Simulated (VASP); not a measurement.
# CdS (P6_3mc) in VASP: relaxation of cell and atoms with LDA

Aim: the relaxation of cell and atoms of CdS with LDA.

Everything below comes from runs of VASP 6.6.1. Logs are shortened: lines on timing, memory, paths and dates and some standing lists are left out, and cuts for length are marked.

### 1 The cell of the first run

The structure is hexagonal, space group P6_3mc (No. 186). Conventional cell: a = 4.150 Å, b = 4.150 Å, c = 6.737 Å, α = 90.00°, β = 90.00°, γ = 120.00°. Within 3.3 Å of Cd (site symmetry 3m) lie 4 S at 2.53 to 2.54 Å. S (site symmetry 3m) has 4 Cd at 2.53 to 2.54 Å within 3.3 Å.

### 2 Relaxation of cell and atoms, LDA

INCAR reads:

```
SYSTEM = CdS
PREC = Accurate ; ENCUT = 600
EDIFF = 1E-6 ; ISMEAR = -1
SIGMA = 0.05 ; LREAL = .FALSE.
LASPH = .TRUE. ; NELM = 80
ALGO = Normal ; ISIF = 3
LWAVE = .FALSE. ; LCHARG = .FALSE.
GGA = CA ; IBRION = 2
NSW = 100 ; EDIFFG = -0.002
```

KPOINTS reads:

```
Automatic mesh
0
G
  8 8 6
  0 0 0
```

POSCAR reads:

```
CdS
1.0
    4.1500000000      0.0000000000      0.0000000000
   -2.0750000000      3.5940054257      0.0000000000
    0.0000000000      0.0000000000      6.7370000000
Cd S
2 2
Direct
    0.3333333333      0.6666666667      0.0000000000
    0.6666666667      0.3333333333      0.5000000000
    0.3333333333      0.6666666667      0.3750000000
    0.6666666667      0.3333333333      0.8750000000
```

Potentials or basis: VASP PAW LDA potentials, release 64 (Cd, S).

Started as:

```sh
cat potpaw_LDA.64/Cd/POTCAR potpaw_LDA.64/S/POTCAR > POTCAR
mpirun -np 1 vasp_std > vasp.out
```

OUTCAR:

```text
SYSTEM = CdS
   PREC = Accurate
   ENCUT = 600
   EDIFF = 1E-6
   ISMEAR = -1
   LREAL = .FALSE.
   LASPH = .TRUE.
   NELM = 80
   ISIF = 3
   GGA = CA
   IBRION = 2
   NSW = 100
   EDIFFG = -0.002

 ion  position               nearest neighbor table
   1  0.333  0.667  0.000-   3 2.53   4 2.54   4 2.54   4 2.54
   2  0.667  0.333  0.500-   4 2.53   3 2.54   3 2.54   3 2.54
   3  0.333  0.667  0.375-   1 2.53   2 2.54   2 2.54   2 2.54
   4  0.667  0.333  0.875-   2 2.53   1 2.54   1 2.54   1 2.54

  LATTYP: Found a hexagonal cell.
 ALAT       =     4.1500000000
 C/A-ratio  =     1.6233734940

  Lattice vectors:

 A1 = (   4.1500000000,   0.0000000000,   0.0000000000)
 A2 = (  -2.0750000000,   3.5940054257,   0.0000000000)
 A3 = (   0.0000000000,   0.0000000000,   6.7370000000)

Analysis of symmetry for initial positions (statically):
=====================================================================
 Subroutine PRICEL returns:
 Original cell was already a primitive cell.

 Routine SETGRP: Setting up the symmetry group for a
 hexagonal supercell.

 Subroutine GETGRP returns: Found 12 space group operations
 (whereof  6 operations were pure point group operations)
 out of a pool of 24 trial point group operations.

The static configuration has the point symmetry C_3v.
 The point group associated with its full space group is C_6v.

Analysis of symmetry for dynamics (positions and initial velocities):
=====================================================================
 Subroutine PRICEL returns:
 Original cell was already a primitive cell.

 Routine SETGRP: Setting up the symmetry group for a
 hexagonal supercell.

 Subroutine GETGRP returns: Found 12 space group operations
 (whereof  6 operations were pure point group operations)
 out of a pool of 24 trial point group operations.

The dynamic configuration has the point symmetry C_3v.
 The point group associated with its full space group is C_6v.

 Subroutine INISYM returns: Found 12 space group operations
 (whereof  6 operations are pure point group operations),
 and found     1 'primitive' translations

----------------------------------------------------------------------------------------

[... 114 lines left out ...]
   IMIX   =      4    mixing-type and parameters
     AMIX     =   0.40;   BMIX     =  1.00
     AMIX_MAG =   1.60;   BMIX_MAG =  1.00
  volume/ion in A,a.u.               =      25.12       169.52
  Fermi-wavevector in a.u.,A,eV,Ry     =   1.162727  2.197236 18.394190  1.351935
  Thomas-Fermi vector in A             =   2.299285
   LORBIT       =      0    0 simple, 1 ext, 2 COOP (PROOUT), +10 PAW based schemes
   GGA     = CA    functional components
   LHFCALC =     F    Hartree Fock is set to
   AEXX    =    0.0000 exact exchange contribution
   IVDW    =     0    specifies the selected vdW correction
   LEPSILON=     F    determine dielectric tensor
   LRPA    =     F    only Hartree local field effects (RPA)
 conjugate gradient relaxation of ions
 non-spin polarized calculation
  energy-cutoff  :      600.00
  volume of cell :      100.48
 maximum number of plane-waves:      3378
 NGX is ok and might be reduce to    36

--------------------------------------- Ionic step        1  -------------------------------------------

 number of electron      36.0000008 magnetization

 Free energy of the ion-electron system (eV)
  ---------------------------------------------------
  ext. energy  EPLUGINS =         0.00000000
  ---------------------------------------------------
  free energy    TOTEN  =       -14.78103530 eV

  energy without entropy =      -14.78103421  energy(sigma->0) =      -14.78103476

------------------------ aborting loop because EDIFF is reached ----------------------------------------

  FORCE on cell =-STRESS in cart. coord.  units (eV):
  Direction    XX          YY          ZZ          XY          YZ          ZX
  --------------------------------------------------------------------------------------
  -------------------------------------------------------------------------------------
  Total       -1.8127948     -1.8127948     -1.4314220      0.0000000     -0.0000000      0.0000000
  in kB      -28.9045270    -28.9045270    -22.8236390      0.0000000     -0.0000000      0.0000000
  external PRESSURE =     -26.8775644 kB  Pullay stress =       0.0000000 kB
[... 95 lines left out ...]
  FREE ENERGIE OF THE ION-ELECTRON SYSTEM (eV)
  ---------------------------------------------------
  free  energy   TOTEN  =       -14.8203485393 eV

  energy  without entropy=      -14.8203481318  energy(sigma->0) =      -14.82034834

[... ionic steps 4 to 10 ...]

--------------------------------------- Ionic step       11  -------------------------------------------

 number of electron      35.9999997 magnetization

------------------------ aborting loop because EDIFF is reached ----------------------------------------
[... 71 lines left out ...]
--------------------------------------- Ionic step       13  -------------------------------------------

 number of electron      35.9999997 magnetization

 Free energy of the ion-electron system (eV)
  ---------------------------------------------------
  ext. energy  EPLUGINS =         0.00000000
  ---------------------------------------------------
  free energy    TOTEN  =       -14.82041031 eV

  energy without entropy =      -14.82040990  energy(sigma->0) =      -14.82041011

 E-fermi :   1.9668     XC(G=0):  -9.7247

 val. band max:        1.4101540620   @ k =   0.0000   0.0000   0.0000
 cond. band min:       2.4475318320   @ k =   0.0000   0.0000   0.0000
 fundamental gap:      1.0373777700
 Fermi energy:         1.9668186182

 k-point     1 :       0.0000    0.0000    0.0000
  band No.  band energies     occupation
      1     -11.1540      2.00000
      2     -10.6739      2.00000
      3      -6.4787      2.00000
      4      -6.4671      2.00000
      5      -6.4671      2.00000
      6      -6.3750      2.00000
[... 589 lines left out ...]
     21       6.6085      0.00000
     22       6.9617      0.00000

 [... further k-points ...]

------------------------ aborting loop because EDIFF is reached ----------------------------------------

  FORCE on cell =-STRESS in cart. coord.  units (eV):
  Direction    XX          YY          ZZ          XY          YZ          ZX
  --------------------------------------------------------------------------------------
  -------------------------------------------------------------------------------------
  Total        0.0055077      0.0055077     -0.0027105      0.0000000      0.0000000      0.0000000
  in kB        0.0917853      0.0917853     -0.0451692      0.0000000      0.0000000      0.0000000
  external PRESSURE =       0.0461338 kB  Pullay stress =       0.0000000 kB
[... 19 lines left out ...]
  FREE ENERGIE OF THE ION-ELECTRON SYSTEM (eV)
  ---------------------------------------------------
  free  energy   TOTEN  =       -14.8204103139 eV

  energy  without entropy=      -14.8204098985  energy(sigma->0) =      -14.82041011

 reached required accuracy - stopping structural energy minimisation
```

CONTCAR:

```text
CdS
   1.00000000000000
     4.0833836512279218    0.0000000000000000    0.0000000000000000
    -2.0416918256139609    3.5363139753562765   -0.0000000000000000
     0.0000000000000000    0.0000000000000000    6.6579412908300553
  Cd              S
     2     2
Direct
     0.3333333332999970    0.6666666667000030    0.9995590455530434
     0.6666666667000030    0.3333333332999970    0.4995590455530432
     0.3333333332999970    0.6666666667000030    0.3754409544469568
     0.6666666667000030    0.3333333332999970    0.8754409544469566

  0.00000000E+00  0.00000000E+00  0.00000000E+00
  0.00000000E+00  0.00000000E+00  0.00000000E+00
  0.00000000E+00  0.00000000E+00  0.00000000E+00
  0.00000000E+00  0.00000000E+00  0.00000000E+00
```

It took 9.6 min on 1 thread of Intel Xeon 6975P-C (Granite Rapids), shared host; peak memory 0.27 GiB.

Results:

| Property | Result |
| --- | --- |
| Free energy | -14.8204 eV |
| Relaxed volume | 24.04 Å³/atom |
| Relaxed cell | a = 4.083 Å, b = 4.083 Å, c = 6.658 Å, α = 90.00°, β = 90.00°, γ = 120.00° |
| Space group after relaxing (to 0.1 Å) | P6_3mc (No. 186) |
| Energy gained by relaxing | 9.8 meV/atom |
| Ionic steps | 13 |
| Pressure after relaxing | 0.0 GPa |
| Band gap on the k mesh | 1.04 eV |

Step by step:
```csv
step,energy change (eV),largest force (eV/Å),pressure (GPa),volume (Å³)
1,0.0000,0.0636,-2.69,100.48
2,-0.0332,0.0044,1.22,94.48
3,-0.0393,0.0184,0.02,96.09
4,-0.0393,0.0193,-0.05,96.18
5,-0.0394,0.0009,-0.05,96.20
6,-0.0394,0.0025,-0.06,96.20
7,-0.0394,0.0042,-0.05,96.20
8,-0.0394,0.0026,-0.05,96.20
9,-0.0394,0.0021,-0.05,96.20
10,-0.0394,0.0020,-0.05,96.20
11,-0.0394,0.0014,0.01,96.10
12,-0.0394,0.0016,0.02,96.12
13,-0.0394,0.0018,0.00,96.14
```

Final structure:
```yaml
crystal:
  lattice:
    - [4.08338, 0.00000, 0.00000]
    - [-2.04169, 3.53631, 0.00000]
    - [0.00000, 0.00000, 6.65794]
  atoms:
    - { symbol: Cd, position: [0.33333, 0.66667, 0.99956] }
    - { symbol: Cd, position: [0.66667, 0.33333, 0.49956] }
    - { symbol: S, position: [0.33333, 0.66667, 0.37544] }
    - { symbol: S, position: [0.66667, 0.33333, 0.87544] }
```

Levels at points of the mesh, in eV from the valence-band top:
```tsv
k point	band 14	band 15	band 16	band 17	band 18	band 19	band 20	band 21	band 22
(0.00, 0.00, 0.00)	-0.82	-0.82	-0.06	0.00	0.00	1.04	2.63	6.29	6.29
(0.50, 0.00, 0.00)	-3.77	-2.88	-2.04	-1.44	-0.82	3.60	3.67	4.87	6.32
(0.00, 0.00, 0.50)	-2.64	-0.43	-0.43	-0.43	-0.43	2.72	2.72	6.01	6.01
(0.50, 0.00, 0.50)	-4.43	-1.47	-1.47	-1.46	-1.46	3.26	3.26	5.21	5.21
```

LDA usually gives volumes a few per cent too small. Zero-point motion and thermal expansion aren't in these numbers.
